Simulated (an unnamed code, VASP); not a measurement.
## TePt in VASP and in the unnamed code

File INCAR:

```
SYSTEM = TePt
ALGO = Normal
EDIFF = 1E-6
ENCUT = 520
GGA = PS
ISIF = 2
ISMEAR = -1
LASPH = .TRUE.
LCHARG = .TRUE.
LELF = .TRUE.
LREAL = .FALSE.
LVHAR = .TRUE.
LWAVE = .FALSE.
NBANDS = 24
NELM = 60
PREC = Accurate
SIGMA = 0.05
```

The input KPOINTS:

```
k-points
0
G
  7 7 5
  0 0 0
```

POSCAR

```
TePt
1.0
    4.2628798384      0.0000000000      0.0000000000
   -2.1314399192      3.6917622333      0.0000000000
    0.0000000000      0.0000000000      5.6617710000
Pt Te
2 2
Direct
    0.0000000000      0.0000000000      0.0000000000
    0.0000000000      0.0000000000      0.5000000000
    0.3333333333      0.6666666667      0.2500000000
    0.6666666667      0.3333333333      0.7500000000
```

input.yaml

```yaml
crystal:
  lattice:
    - [4.2628798384, 0.0, 0.0]
    - [-2.1314399192, 3.6917622333, 0.0]
    - [0.0, 0.0, 5.661771]
  atoms:
    - { symbol: Pt, position: [0.0, 0.0, 0.0] }
    - { symbol: Pt, position: [0.0, 0.0, 0.5] }
    - { symbol: Te, position: [0.3333333333, 0.6666666667, 0.25] }
    - { symbol: Te, position: [0.6666666667, 0.3333333333, 0.75] }
kpoints:
  mp_grid: { grid: [7, 7, 5] }
scf:
  occupations: { method: fermi_dirac, width: 0.05 }
hamiltonian:
  xc: pbesol
  pseudopotentials: { kind: all_electron, lapw: { basis_error: 0.001 } }
output:
  forces: true
  stress: true
  eigenvalues: true
  populations: true
```

Alike in both runs: task single point; functional PBEsol; k mesh 7 × 7 × 5; occupations fermi-dirac, width 0.05 eV; no spin polarisation.

|  | VASP | unnamed code |
| --- | --- | --- |
| version | VASP 6.6.1 | unnamed code |
| potentials or method | VASP PAW PBE potentials, release 64 (Pt, Te), cutoff 520 eV | all-electron LAPW, scalar-relativistic |

```tsv
	VASP	unnamed code	unnamed code less VASP
gap on the k mesh at the Fermi level (eV)	none	none	-
pressure (GPa)	-5.1	-4.9	+0.15
traceless stress, the component that is largest in VASP (GPa)	-1.15	-1.15	-0.001
```

VASP's potentials were made for PBE, not for PBEsol. A gap of «none» marks a metal or a gap that the smearing closes. The unnamed code ran all-electron here, and VASP with PAW potentials.

Neither program's run includes spin-orbit coupling.

Time and hardware:

- unnamed code: 23 s of wall time on 2 threads of an Arm Neoverse V1, started by `dft run input.yaml --threads 2 --pin off --max-ram 8192MiB --backend cpu --events-out ev --progress --plain --runs-dir out`.

Each run was timed once on a host shared with other jobs, which can slow it. A run may also have computed things that aren't shown. The unnamed code was a development build. These times show the scale of the cost.
